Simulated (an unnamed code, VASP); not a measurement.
## MgO: VASP beside the unnamed code

```
CELL_PARAMETERS angstrom
0.00000 2.08032 2.08032
2.08032 0.00000 2.08032
2.08032 2.08032 0.00000
ATOMIC_POSITIONS crystal
Mg 0.00000 0.00000 0.00000
O 0.50000 0.50000 0.50000
```

Alike in both runs: functional LDA; k mesh 10 × 10 × 10; occupations gaussian, width 0.02 eV; no spin polarisation.

The unnamed code relaxed the structure, and its values are those at the end. VASP's run is a single point on that final structure, the one shown.

```csv
,VASP,unnamed code
version,VASP 6.6.1,unnamed code
potentials or method,"VASP PAW LDA potentials, release 64 (Mg, O), cutoff 600 eV","scalar-relativistic, plane waves, PAW"
valence electrons in the cell,8,16
```

|  | VASP | unnamed code | unnamed code less VASP |
| --- | --- | --- | --- |
| gap on the k mesh at the Fermi level (eV) | 5.03 | 5.03 | +0.003 |
| least direct gap on the mesh (eV) | 5.03 | 5.03 | +0.003 |
| pressure (GPa) | -2.1 | 0.0 | +2.13 |

LDA's correlation is that of Perdew and Zunger in VASP and of Perdew and Wang (1992) in the unnamed code. VASP's potentials hold 8 valence electrons a cell and the unnamed code's 16, so a difference there can come from the potentials and not from the codes.

How long it took:

- unnamed code: 2 s of wall time on 4 threads of an Intel Xeon Platinum 8488C (Sapphire Rapids), started by `dft run input.yaml --threads 4 --pin off --max-ram 12288MiB --backend cpu --events-out ev --progress --plain --runs-dir out`.

Each time is that of a single run on a shared host, so it is rough. The unnamed code's time covers its whole relaxation, of 7 steps. The unnamed code was a development build.
